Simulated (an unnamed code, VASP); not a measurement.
One calculation of TiMoSe4, two programs

Contents of INCAR:

```
SYSTEM = TiMoSe4
ALGO     = Normal         ! electronic algorithm
EDIFF    = 1E-7           ! SCF threshold, eV
EDIFFG   = -0.08          ! ionic threshold
ENCUT    = 600            ! plane-wave cutoff, eV
GGA      = PE             ! functional
IBRION   = 2              ! ionic algorithm
ISIF     = 3              ! what is computed and relaxed
ISMEAR   = 0              ! smearing method
ISPIN    = 2              ! spin polarisation
LASPH    = .True.         ! aspherical terms in the spheres
LCHARG   = .False.        ! write CHGCAR
LMAXMIX  = 4              ! l up to which the mixer works
LORBIT   = 11             ! projections on sites
LREAL    = .False.        ! projectors in reciprocal space
LWAVE    = .False.        ! write WAVECAR
MAGMOM   = 1 1 0 0 0 0    ! initial moments
NELM     = 150            ! most SCF steps
NSW      = 36             ! ionic steps
PREC     = Accurate       ! precision mode
SIGMA    = 0.15           ! smearing width, eV
```

The input KPOINTS:

```
k-points
0
Gamma
  3 3 2
  0 0 0
```

File POSCAR:

```
TiMoSe4
1.0
    4.3276537000      0.0000000000      0.0000000000
   -2.1638268500      3.7478580400      0.0000000000
    0.0000000000      0.0000000000      9.1311115400
Ti Mo Se
1 1 4
Direct
    0.0000000000      0.0000000000      0.5000000000
    0.0000000000      0.0000000000      0.0000000000
    0.3333333300      0.6666666700      0.5000000000
    0.6666666700      0.3333333300      0.5000000000
    0.0000000000      0.0000000000      0.6969601800
    0.0000000000      0.0000000000      0.3030398200
```

Input for the unnamed code:

```yaml
crystal:
  lattice:
    - [4.3276537, 0.0, 0.0]
    - [-2.16382685, 3.74785804, 0.0]
    - [0.0, 0.0, 9.13111154]
  atoms:
    - { symbol: Ti, position: [0.0, 0.0, 0.5], spin: 1.0 }
    - { symbol: Mo, position: [0.0, 0.0, 0.0], spin: 1.0 }
    - { symbol: Se, position: [0.33333333, 0.66666667, 0.5] }
    - { symbol: Se, position: [0.66666667, 0.33333333, 0.5] }
    - { symbol: Se, position: [0.0, 0.0, 0.69696018] }
    - { symbol: Se, position: [0.0, 0.0, 0.30303982] }
basis:
  ecutwfc: 420
kpoints:
  mp_grid: { grid: [3, 3, 2] }
hamiltonian:
  xc: pbe
scf:
  occupations: { method: gaussian, width: 0.15 }
  lower_state_search: "off"
output:
  forces: true
  stress: true
  eigenvalues: true
  populations: true
magnetization:
  spin_polarized: true
relax:
  adjacent_minimum: "off"
  f_tol: 0.08
  max_steps: 16
  cell: { stress_tol: 0.8 }
```

Alike in both runs: task relaxation of cell and atoms; functional PBE; k mesh 3 × 3 × 2; occupations gaussian, width 0.15 eV; collinear spin.

```csv
,VASP,unnamed code
version,VASP 6.6.1,unnamed code
potentials or method,"VASP PAW PBE potentials, release 64 (Ti_sv, Mo_sv, Se), cutoff 600 eV","scalar-relativistic, plane waves, PAW"
valence electrons in the cell,50,90
```

VASP gave:

| Property | Result |
| --- | --- |
| gap on the k mesh at the Fermi level, each at its own relaxed structure (eV) | none |
| net moment per atom (μB) | 0.48 |
| size of the moment on the site where the two differ most (μB) | 2.60 |
| relaxed volume (Å³/atom) | 31.64 |
| relaxed cell length with the largest relative difference (Å) | 4.733 |

Question: What did the unnamed code give for the same quantities?

Answer: gap on the k mesh at the Fermi level, each at its own relaxed structure (eV): none; net moment per atom (μB): 0.48; size of the moment on the site where the two differ most (μB): 1.92; relaxed volume (Å³/atom): 31.47; relaxed cell length with the largest relative difference (Å): 4.713.

Site moments also hang on the region over which each program counts them. A gap of «none» marks a metal or a gap that the smearing closes. VASP's potentials hold 50 valence electrons a cell and the unnamed code's 90, so a difference there can come from the potentials and not from the codes.

The k mesh is coarse, so the values compare programs but aren't converged. Noted on VASP's run: the volume moved by over 15 %.

Time and hardware:

- unnamed code: 82 s of wall time on 1 thread of an Intel Xeon at 2.7 GHz, started by `dft run input.yaml --threads 1 --pin off --max-ram 2560MiB --backend cpu --events-out ev --progress --plain --runs-dir out`.

Each time is that of a single run on a host shared with other jobs, which can slow it. The unnamed code's time covers its whole relaxation, of 7 steps. The unnamed code was a development build.
